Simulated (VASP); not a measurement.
# WSe2 (Cmcm) in VASP: single point with PBE

Aim: the single point of WSe2 with PBE.

All numbers are computed with VASP 6.6.1; they aren't measurements. Logs are shortened: lines on timing, memory, paths and dates and some standing lists are left out, and cuts for length are marked.

## (1) The cell of the first run

The typed cell holds 12 atoms: a = 3.250 Å, b = 5.629 Å, c = 12.826 Å, α = 90.00°, β = 90.00°, γ = 90.00°.

## (2) Single point, PBE

Input file INCAR:

```
SYSTEM = WSe2
PREC = Accurate
ENCUT = 500
EDIFF = 1E-6
ISMEAR = 0
SIGMA = 0.01
LREAL = .FALSE.
LASPH = .TRUE.
NELM = 120
ALGO = Normal
ISIF = 2
LWAVE = .FALSE.
LCHARG = .FALSE.
GGA = PE
NBANDS = 64
GGA_COMPAT = .FALSE.
```

Input file KPOINTS:

```
regular mesh
0
G
  5 3 1
  0 0 0
```

Input file POSCAR:

```
WSe2
1.0
    3.2499273820      0.0000000284      0.0000000000
   -0.0000000492      5.6290393467      0.0000000000
    0.0000000000      0.0000000000     12.8261208300
W Se
4 8
Direct
    0.0000000000      0.6665863453      0.7500000000
    0.5000000000      0.1665863453      0.7500000000
    0.0000000000      0.3334136547      0.2500000000
    0.5000000000      0.8334136547      0.2500000000
    0.0000000000      0.3332323730      0.8819060083
    0.5000000000      0.8332323730      0.8819060083
    0.0000000000      0.6667676270      0.3819060083
    0.5000000000      0.1667676270      0.3819060083
    0.0000000000      0.3332323730      0.6180939917
    0.5000000000      0.8332323730      0.6180939917
    0.0000000000      0.6667676270      0.1180939917
    0.5000000000      0.1667676270      0.1180939917
```

Potentials or basis: VASP PAW PBE potentials, release 64 (W_sv, Se).

Started as:

```bash
> cat potpaw_PBE.64/W_sv/POTCAR potpaw_PBE.64/Se/POTCAR > POTCAR
> mpirun -np 1 vasp_std > vasp.out
```

OUTCAR:

```text
SYSTEM = WSe2
   PREC = Accurate
   ENCUT = 500
   EDIFF = 1E-6
   ISMEAR = 0
   LREAL = .FALSE.
   LASPH = .TRUE.
   NELM = 120
   ISIF = 2
   GGA = PE

 ion  position               nearest neighbor table
   1  0.000  0.667  0.750-   6 2.53  10 2.53   6 2.53  10 2.53   9 2.53   5 2.53   2 3.25   2 3.25
                             2 3.25   2 3.25
   2  0.500  0.167  0.750-   5 2.53   9 2.53   5 2.53   9 2.53   6 2.53  10 2.53   1 3.25   1 3.25
                             1 3.25   1 3.25
   3  0.000  0.333  0.250-   8 2.53  12 2.53   8 2.53  12 2.53  11 2.53   7 2.53   4 3.25   4 3.25
                             4 3.25   4 3.25
   4  0.500  0.833  0.250-   7 2.53  11 2.53   7 2.53  11 2.53   8 2.53  12 2.53   3 3.25   3 3.25
                             3 3.25   3 3.25
   5  0.000  0.333  0.882-   2 2.53   2 2.53   1 2.53
   6  0.500  0.833  0.882-   1 2.53   1 2.53   2 2.53
   7  0.000  0.667  0.382-   4 2.53   4 2.53   3 2.53
   8  0.500  0.167  0.382-   3 2.53   3 2.53   4 2.53
   9  0.000  0.333  0.618-   2 2.53   2 2.53   1 2.53
  10  0.500  0.833  0.618-   1 2.53   1 2.53   2 2.53
  11  0.000  0.667  0.118-   4 2.53   4 2.53   3 2.53
  12  0.500  0.167  0.118-   3 2.53   3 2.53   4 2.53

  LATTYP: Found a simple orthorhombic cell.
 ALAT       =     3.2499273820
 B/A-ratio  =     1.7320508076
 C/A-ratio  =     3.9465868995

  Lattice vectors:

 A1 = (   3.2499273820,   0.0000000284,   0.0000000000)
 A2 = (  -0.0000000492,   5.6290393467,   0.0000000000)
 A3 = (   0.0000000000,   0.0000000000,  12.8261208300)

Analysis of symmetry for initial positions (statically):
=====================================================================
 Subroutine PRICEL returns following result:

  LATTYP: Found a hexagonal cell.
 ALAT       =     3.2499273820
 C/A-ratio  =     3.9465868995

  Lattice vectors:

 A1 = (  -3.2499273820,  -0.0000000284,   0.0000000000)
 A2 = (   1.6249637156,  -2.8145196591,   0.0000000000)
 A3 = (   0.0000000000,   0.0000000000,  12.8261208300)

   2 primitive cells build up your supercell.

 Routine SETGRP: Setting up the symmetry group for a
 simple orthorhombic supercell.

 Subroutine GETGRP returns: Found  8 space group operations
 (whereof  4 operations were pure point group operations)
 out of a pool of  8 trial point group operations.

The static configuration has the point symmetry C_2h.
 The point group associated with its full space group is D_2h.

Analysis of symmetry for dynamics (positions and initial velocities):
=====================================================================
 Subroutine PRICEL returns following result:

  LATTYP: Found a hexagonal cell.
 ALAT       =     3.2499273820
 C/A-ratio  =     3.9465868995

  Lattice vectors:

 A1 = (  -3.2499273820,  -0.0000000284,   0.0000000000)
 A2 = (   1.6249637156,  -2.8145196591,   0.0000000000)
 A3 = (   0.0000000000,   0.0000000000,  12.8261208300)

   2 primitive cells build up your supercell.

 Routine SETGRP: Setting up the symmetry group for a
 simple orthorhombic supercell.

 Subroutine GETGRP returns: Found  8 space group operations
 (whereof  4 operations were pure point group operations)
 out of a pool of  8 trial point group operations.

The dynamic configuration has the point symmetry C_2h.
 The point group associated with its full space group is D_2h.

 Subroutine INISYM returns: Found  8 space group operations
 (whereof  4 operations are pure point group operations),
 and found     2 'primitive' translations

----------------------------------------------------------------------------------------

                                     Primitive cell

  volume of cell :     117.3203

  direct lattice vectors                    reciprocal lattice vectors
    -3.249927382 -0.000000028  0.000000000    -0.307699181 -0.177650209  0.000000000
     1.624963716 -2.814519659  0.000000000     0.000000003 -0.355300412  0.000000000
     0.000000000  0.000000000 12.826120830     0.000000000  0.000000000  0.077965896

  length of vectors
     3.249927382  3.249927382 12.826120830     0.355300412  0.355300412  0.077965896

  position of ions in fractional coordinates (direct lattice)
     0.333413655  0.666827309  0.750000000
     0.666586345  0.333172691  0.250000000
     0.666767627  0.333535254  0.881906008
     0.333232373  0.666464746  0.381906008
     0.666767627  0.333535254  0.618093992
     0.333232373  0.666464746  0.118093992

  ion indices of the primitive-cell ions
   primitive index   ion index
                 1           1
                 2           3
                 3           5
                 4           7
                 5           9
                 6          11

----------------------------------------------------------------------------------------

 KPOINTS: regular mesh

Automatic generation of k-mesh.
 Grid dimensions read from file:
 generate k-points for:    5    3    1

 Generating k-lattice:

  Cartesian coordinates                     Fractional coordinates (reciprocal lattice)
     0.061539837  0.000000001  0.000000000     0.200000000 -0.000000000  0.000000000
    -0.000000001  0.059216735  0.000000000     0.000000000  0.333333333  0.000000000
     0.000000000  0.000000000  0.077965896     0.000000000  0.000000000  1.000000000

  Length of vectors
     0.061539837  0.059216735  0.077965896

  Shift w.r.t. Gamma in fractional coordinates (k-lattice)
     0.000000000  0.000000000  0.000000000

 Subroutine IBZKPT returns following result:
 ===========================================

 Found      6 irreducible k-points:

 Following reciprocal coordinates:
            Coordinates               Weight
  0.000000  0.000000  0.000000      1.000000
  0.200000  0.000000  0.000000      2.000000
  0.400000  0.000000  0.000000      2.000000
  0.000000  0.333333  0.000000      2.000000
  0.200000  0.333333  0.000000      4.000000
  0.400000  0.333333  0.000000      4.000000
   k-points           NKPTS =      6   k-points in BZ     NKDIM =      6   number of bands    NBANDS=     64
   number of dos      NEDOS =    301   number of ions     NIONS =     12
   total plane-waves  NPLWV =  96768
   dimension x,y,z NGX =    24 NGY =   42 NGZ =   96
   dimension x,y,z NGXF=    48 NGYF=   84 NGZF=  192
   ions per type =               4   8
   NGX,Y,Z   is equivalent  to a cutoff of  12.28, 12.40, 12.44 a.u.
   NGXF,Y,Z  is equivalent  to a cutoff of  24.55, 24.81, 24.89 a.u.
 SYSTEM =  WSe2
   PREC   = accura    normal or accurate (medium, high low for compatibility)
   ISTART =      0    job   : 0-new  1-cont  2-samecut
   ICHARG =      2    charge: 1-file 2-atom 10-const
   ISPIN  =      1    spin polarized calculation?
   LNONCOLLINEAR =      F non collinear calculations
   LSORBIT =      F    spin-orbit coupling
   LASPH  =      T    aspherical Exc in radial PAW
   ENCUT  =  500.0 eV  36.75 Ry    6.06 a.u.   5.93 10.26 23.38*2*pi/ulx,y,z
   NELM   =    120;   NELMIN=  2; NELMDL= -5     # of ELM steps
   EDIFF  = 0.1E-05   stopping-criterion for ELM
   LREAL  =      F    real-space projection
   EDIFFG = 0.1E-04   stopping-criterion for IOM
   NSW    =      0    number of steps for IOM
   IBRION =     -1    ionic relax: 0-MD 1-quasi-New 2-CG
   NFREE  =      0    steps in history (QN), initial steepest desc. (CG)
   ISIF   =      2    stress and relaxation
   ISYM   =      2    0-nonsym 1-usesym 2-fastsym
   POTIM  = 0.5000    time-step for ionic-motion
   TEBEG  =    0.0;   TEEND  =   0.0 temperature during run
   PSTRESS=    0.0 pullay stress
   NELECT =     104.0000    total number of electrons
   NUPDOWN=      -1.0000    fix difference up-down
   EMIN   =  10.00;   EMAX   =-10.00  energy-range for DOS
   EFERMI =   0.00;   METHOD = LEGACY
   ISMEAR =     0;   SIGMA  =   0.01  broadening in eV -4-tet -1-fermi 0-gaus
   EFERMI_NEDOS =   21; number of points for ismear=-14 and -15
   IALGO  =     38    algorithm
   IMIX   =      4    mixing-type and parameters
     AMIX     =   0.40;   BMIX     =  1.00
     AMIX_MAG =   1.60;   BMIX_MAG =  1.00
  volume/ion in A,a.u.               =      19.55       131.95
  Fermi-wavevector in a.u.,A,eV,Ry     =   1.248202  2.358760 21.197987  1.558008
  Thomas-Fermi vector in A             =   2.382299
   LORBIT       =      0    0 simple, 1 ext, 2 COOP (PROOUT), +10 PAW based schemes
   GGA     = PE    functional components
   LHFCALC =     F    Hartree Fock is set to
   AEXX    =    0.0000 exact exchange contribution
   IVDW    =     0    specifies the selected vdW correction
   LEPSILON=     F    determine dielectric tensor
   LRPA    =     F    only Hartree local field effects (RPA)
 non-spin polarized calculation
 Gauss-broadening in eV      SIGMA  =   0.01
  energy-cutoff  :      500.00
  volume of cell :      234.64
 maximum number of plane-waves:      5990
 NGX is ok and might be reduce to    24

 number of electron     103.9999984 magnetization

 Free energy of the ion-electron system (eV)
  ---------------------------------------------------
  ext. energy  EPLUGINS =         0.00000000
  ---------------------------------------------------
  free energy    TOTEN  =       -85.91985345 eV

  energy without entropy =      -85.91985345  energy(sigma->0) =      -85.91985345

 E-fermi :   6.7259     XC(G=0): -10.9700

 val. band max:        6.6326390703   @ k =   0.0000   0.0000   0.0000
 cond. band min:       7.5590655546   @ k =   0.4000   0.0000   0.0000
 fundamental gap:      0.9264264843
 Fermi energy:         6.7258969777

 k-point     1 :       0.0000    0.0000    0.0000
  band No.  band energies     occupation
      1     -67.6173      2.00000
      2     -67.6173      2.00000
      3     -67.6050      2.00000
      4     -67.6050      2.00000
      5     -31.9848      2.00000
      6     -31.9848      2.00000
[... 391 lines left out ...]
     63      10.1014      0.00000
     64      10.4060      0.00000

------------------------ aborting loop because EDIFF is reached ----------------------------------------

  FORCE on cell =-STRESS in cart. coord.  units (eV):
  Direction    XX          YY          ZZ          XY          YZ          ZX
  --------------------------------------------------------------------------------------
  -------------------------------------------------------------------------------------
  Total        9.8591421      9.7893938      8.4639653      0.0000000     -0.0000000      0.0000000
  in kB       67.3203618     66.8441053     57.7937914      0.0000000     -0.0000000      0.0000000
  external PRESSURE =      63.9860862 kB  Pullay stress =       0.0000000 kB

 VOLUME and BASIS-vectors are now :
 -----------------------------------------------------------------------------
  energy-cutoff  :      500.00
  volume of cell :      234.64
      direct lattice vectors                 reciprocal lattice vectors
     3.249927382  0.000000028  0.000000000     0.307699183  0.000000003  0.000000000
    -0.000000049  5.629039347  0.000000000    -0.000000002  0.177650206  0.000000000
     0.000000000  0.000000000 12.826120830     0.000000000  0.000000000  0.077965896

 POSITION                                       TOTAL-FORCE (eV/Angst)
 -----------------------------------------------------------------------------------
     -0.00000      3.75224      9.61959        -0.000000      0.000343     -0.000000
      1.62496      0.93772      9.61959        -0.000000      0.000343     -0.000000
     -0.00000      1.87680      3.20653         0.000000     -0.000343     -0.000000
      1.62496      4.69132      3.20653         0.000000     -0.000343     -0.000000
     -0.00000      1.87578     11.31143         0.000000     -0.000252      0.067063
      1.62496      4.69030     11.31143         0.000000     -0.000252      0.067063
     -0.00000      3.75326      4.89837        -0.000000      0.000252      0.067063
      1.62496      0.93874      4.89837        -0.000000      0.000252      0.067063
     -0.00000      1.87578      7.92775         0.000000     -0.000252     -0.067063
      1.62496      4.69030      7.92775         0.000000     -0.000252     -0.067063
     -0.00000      3.75326      1.51469        -0.000000      0.000252     -0.067063
      1.62496      0.93874      1.51469        -0.000000      0.000252     -0.067063
 -----------------------------------------------------------------------------------
    total drift:                                0.000000      0.000000     -0.000000

  FREE ENERGIE OF THE ION-ELECTRON SYSTEM (eV)
  ---------------------------------------------------
  free  energy   TOTEN  =       -85.9198534475 eV

  energy  without entropy=      -85.9198534475  energy(sigma->0) =      -85.91985345
```

Wall time 2.4 min (1 thread of Intel Xeon (Emerald Rapids), shared host); peak memory 0.32 GiB.

Results:

- Free energy: -85.9199 eV
- Pressure: 6.4 GPa
- Largest force: 0.067 eV/Å
- Band gap on the k mesh: 0.93 eV

Forces in eV/Å, atoms in the order of the input:
```
W    0.000  0.000  0.000
W    0.000  0.000  0.000
W    0.000  0.000  0.000
W    0.000  0.000  0.000
Se   0.000  0.000  0.067
Se   0.000  0.000  0.067
Se   0.000  0.000  0.067
Se   0.000  0.000  0.067
Se   0.000  0.000 -0.067
Se   0.000  0.000 -0.067
Se   0.000  0.000 -0.067
Se   0.000  0.000 -0.067
```

Stress tensor (GPa, compression positive):
```
6.73 0.00 0.00
0.00 6.68 0.00
0.00 0.00 5.78
```

Levels at points of the mesh, in eV from the valence-band top:
| k point | band 48 | band 49 | band 50 | band 51 | band 52 | band 53 | band 54 | band 55 | band 56 | band 57 |
| --- | --- | --- | --- | --- | --- | --- | --- | --- | --- | --- |
| (0.00, 0.00, 0.00) | -1.26 | -1.24 | -1.00 | -0.92 | 0.00 | 2.33 | 2.35 | 2.37 | 2.77 | 2.77 |

Caveat: the k points lie up to 0.49 Å⁻¹ apart; spin-orbit coupling is left out, which moves the levels of the heavy elements; this functional lacks dispersion, which binds layers or chains, so the pressure and a relaxed spacing across them are unreliable.
